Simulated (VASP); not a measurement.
# Ir (C2/m) in VASP: notebook, part 2 of 2

VASP 6.6.1.

## Step 3: Single point, LDA (atoms displaced along several vibrational modes)

File INCAR:

```
PREC = Accurate ; ENCUT = 520
EDIFF = 1E-6 ; ISMEAR = 0
SIGMA = 0.15 ; LREAL = False
LASPH = True ; NELM = 80
ALGO = Fast ; ISIF = 2
LWAVE = False ; LCHARG = False
GGA = CA ; NBANDS = 16
```

File KPOINTS:

```
regular mesh
0
Gamma
  16 16 12
```

File POSCAR:

```
Ir
1.0
    0.0000000000     -1.9054060557     -1.9054060557
    0.0000000000      1.9054060557     -1.9054060557
    3.8108121114      0.0000000000      0.0000000000
Ir
2
Direct
    0.5201531846      0.4798468154      0.4719219954
   -0.0201531846      0.0201531846      0.0280780046
```

Potentials or basis: VASP PAW LDA potentials, release 64 (Ir).

Started as:

```
cat potpaw_LDA.64/Ir/POTCAR > POTCAR
mpirun -np 1 vasp_std > vasp.out
```

OUTCAR:

```text
PREC = Accurate
   ENCUT = 520
   EDIFF = 1E-6
   ISMEAR = 0
   LREAL = False
   LASPH = True
   NELM = 80
   ISIF = 2
   GGA = CA

 ion  position               nearest neighbor table
   1  0.520  0.480  0.472-   2 2.44   2 2.55   2 2.55   2 2.66   2 2.75   2 2.85   2 2.85   2 2.95

   2  0.980  0.020  0.028-   1 2.44   1 2.55   1 2.55   1 2.66   1 2.75   1 2.85   1 2.85   1 2.95

  LATTYP: Found a simple tetragonal cell.
 ALAT       =     2.6946510858
 C/A-ratio  =     1.4142135624

  Lattice vectors:

 A1 = (   0.0000000000,  -1.9054060557,  -1.9054060557)
 A2 = (   0.0000000000,   1.9054060557,  -1.9054060557)
 A3 = (   3.8108121114,   0.0000000000,   0.0000000000)

Analysis of symmetry for initial positions (statically):
=====================================================================
 Subroutine PRICEL returns:
 Original cell was already a primitive cell.

 Routine SETGRP: Setting up the symmetry group for a
 simple tetragonal supercell.

 Subroutine GETGRP returns: Found  4 space group operations
 (whereof  2 operations were pure point group operations)
 out of a pool of 16 trial point group operations.

The static configuration has the point symmetry C_1h.
 The point group associated with its full space group is C_2h.

Analysis of symmetry for dynamics (positions and initial velocities):
=====================================================================
 Subroutine PRICEL returns:
 Original cell was already a primitive cell.

 Routine SETGRP: Setting up the symmetry group for a
 simple tetragonal supercell.

 Subroutine GETGRP returns: Found  4 space group operations
 (whereof  2 operations were pure point group operations)
 out of a pool of 16 trial point group operations.

The dynamic configuration has the point symmetry C_1h.
[... 116 lines left out ...]
   EFERMI_NEDOS =   21; number of points for ismear=-14 and -15
   IALGO  =     68    algorithm
   IMIX   =      4    mixing-type and parameters
     AMIX     =   0.40;   BMIX     =  1.00
     AMIX_MAG =   1.60;   BMIX_MAG =  1.00
  volume/ion in A,a.u.               =      13.84        93.37
  Fermi-wavevector in a.u.,A,eV,Ry     =   1.418485  2.680548 27.376284  2.012100
  Thomas-Fermi vector in A             =   2.539606
   LORBIT       =      0    0 simple, 1 ext, 2 COOP (PROOUT), +10 PAW based schemes
   GGA     = CA    functional components
   LHFCALC =     F    Hartree Fock is set to
   AEXX    =    0.0000 exact exchange contribution
   IVDW    =     0    specifies the selected vdW correction
   LEPSILON=     F    determine dielectric tensor
   LRPA    =     F    only Hartree local field effects (RPA)
 non-spin polarized calculation
 RMM-DIIS sequential band-by-band and
 Gauss-broadening in eV      SIGMA  =   0.15
  energy-cutoff  :      520.00
  volume of cell :       27.67
 maximum number of plane-waves:       776
   NGX = 11   NGY = 11   NGZ = 15

 number of electron      18.0000002 magnetization

 Free energy of the ion-electron system (eV)
  ---------------------------------------------------
  ext. energy  EPLUGINS =         0.00000000
  ---------------------------------------------------
  free energy    TOTEN  =       -20.19485259 eV

  energy without entropy =      -20.17360790  energy(sigma->0) =      -20.18423024

 E-fermi :  10.8215     XC(G=0): -14.2371

 val. band max:       10.8203509776   @ k =  -0.4375  -0.0625   0.0833
 cond. band min:      10.8268682133   @ k =   0.5000  -0.0625   0.2500
 fundamental gap:      0.0065172357
 Fermi energy:        10.8215161817

 k-point     1 :       0.0000    0.0000    0.0000
  band No.  band energies     occupation
      1      -0.6288      2.00000
      2       2.4338      2.00000
      3       2.8682      2.00000
      4       6.4114      2.00000
      5       6.4772      2.00000
      6       6.9437      2.00000
[... 433 lines left out ...]
      3       5.1517      2.00000
      4       5.2861      2.00000
      5       5.9028      2.00000
      6       6.4914      2.00000
[... 8 lines left out ...]
     15      25.7451      0.00000
     16      27.0212      0.00000

 [... further k-points ...]

------------------------ aborting loop because EDIFF is reached ----------------------------------------

  FORCE on cell =-STRESS in cart. coord.  units (eV):
  Direction    XX          YY          ZZ          XY          YZ          ZX
  --------------------------------------------------------------------------------------
  -------------------------------------------------------------------------------------
  Total        3.2315396      2.9170291      1.8340190      2.1246535      0.0000000      0.0000000
  in kB      187.1101969    168.8996434    106.1919990    123.0200996      0.0000000      0.0000000
  external PRESSURE =     154.0672798 kB  Pullay stress =       0.0000000 kB

 VOLUME and BASIS-vectors are now :
 -----------------------------------------------------------------------------
  energy-cutoff  :      520.00
  volume of cell :       27.67
      direct lattice vectors                 reciprocal lattice vectors
     0.000000000 -1.905406056 -1.905406056     0.000000000 -0.262411258 -0.262411258
     0.000000000  1.905406056 -1.905406056     0.000000000  0.262411258 -0.262411258
     3.810812111  0.000000000  0.000000000     0.262411258  0.000000000  0.000000000

 POSITION                                       TOTAL-FORCE (eV/Angst)
 -----------------------------------------------------------------------------------
      1.79841     -0.07680     -1.90541         3.536401      1.661953      0.000000
      0.10700     -1.82861     -1.90541        -3.536401     -1.661953      0.000000
 -----------------------------------------------------------------------------------
    total drift:                                0.000000     -0.000000     -0.000000

  FREE ENERGIE OF THE ION-ELECTRON SYSTEM (eV)
  ---------------------------------------------------
  free  energy   TOTEN  =       -20.1948525894 eV

  energy  without entropy=      -20.1736078961  energy(sigma->0) =      -20.18423024
```

OSZICAR:

```text
N       E                     dE             d eps       ncg     rms          rms(c)
DAV:   1     0.150233947907E+03    0.15023E+03   -0.82474E+03 26440   0.113E+03
DAV:   2    -0.173874692356E+02   -0.16762E+03   -0.15111E+03 26440   0.316E+02
DAV:   3    -0.213214875653E+02   -0.39340E+01   -0.38877E+01 36720   0.596E+01
DAV:   4    -0.213686760185E+02   -0.47188E-01   -0.47177E-01 30448   0.543E+00
[... 10 lines left out ...]
RMM:  15    -0.201949246011E+02    0.15177E-04   -0.92301E-06 29649   0.256E-02    0.214E-01
RMM:  16    -0.201949483997E+02   -0.23799E-04   -0.47198E-04 52529   0.178E-01    0.104E-01
RMM:  17    -0.201948548616E+02    0.93538E-04   -0.35155E-04 51937   0.112E-01    0.398E-02
RMM:  18    -0.201948532771E+02    0.15845E-05   -0.65260E-06 29622   0.244E-02    0.267E-02
RMM:  19    -0.201948525894E+02    0.68769E-06   -0.32757E-06 27442   0.163E-02
   1 F= -.20194853E+02 E0= -.20184230E+02  d E =-.212447E-01
```

It took 4 min on 1 thread of Intel Xeon Platinum 8488C (Sapphire Rapids), shared host; peak memory 0.39 GiB.

What came out:

- Free energy: -20.1949 eV
- Pressure: 15.4 GPa
- Largest force: 3.907 eV/Å
- Band gap on the k mesh: zero (bands 9 and 10 overlap by 2.64 eV)

Forces on the atoms (eV/Å):
```
Ir   3.536  1.662  0.000
Ir  -3.536 -1.662  0.000
```

Levels at points of the mesh, in eV from the Fermi level:
```csv
k point,band 6,band 7,band 8,band 9,band 10,band 11,band 12,band 13
"(0.00, 0.00, 0.00)",-3.88,-1.68,-1.50,0.75,1.17,1.48,2.28,10.23
"(0.50, 0.00, 0.00)",-4.31,-3.17,-3.12,-1.17,-0.46,2.42,3.22,10.21
"(0.50, 0.50, 0.00)",0.67,1.15,1.21,1.30,1.42,1.70,2.31,10.25
"(0.00, 0.00, 0.50)",-3.22,-2.62,-1.67,-1.38,-1.28,-0.93,0.34,15.42
"(0.50, 0.00, 0.50)",-3.97,-1.11,-0.86,0.52,0.76,0.97,1.15,6.89
"(0.50, 0.50, 0.50)",-4.36,-1.69,-1.59,1.33,1.40,7.17,7.99,8.02
```

Caveat: the cell differs from its parent crystal (atoms displaced along several vibrational modes); the stress differs along the axes, from 11 to 19 GPa; spin-orbit coupling is left out, which moves the levels of the heavy elements; forces of over 1 eV/Å act on the atoms, so gaps and moduli don't describe the material at rest.
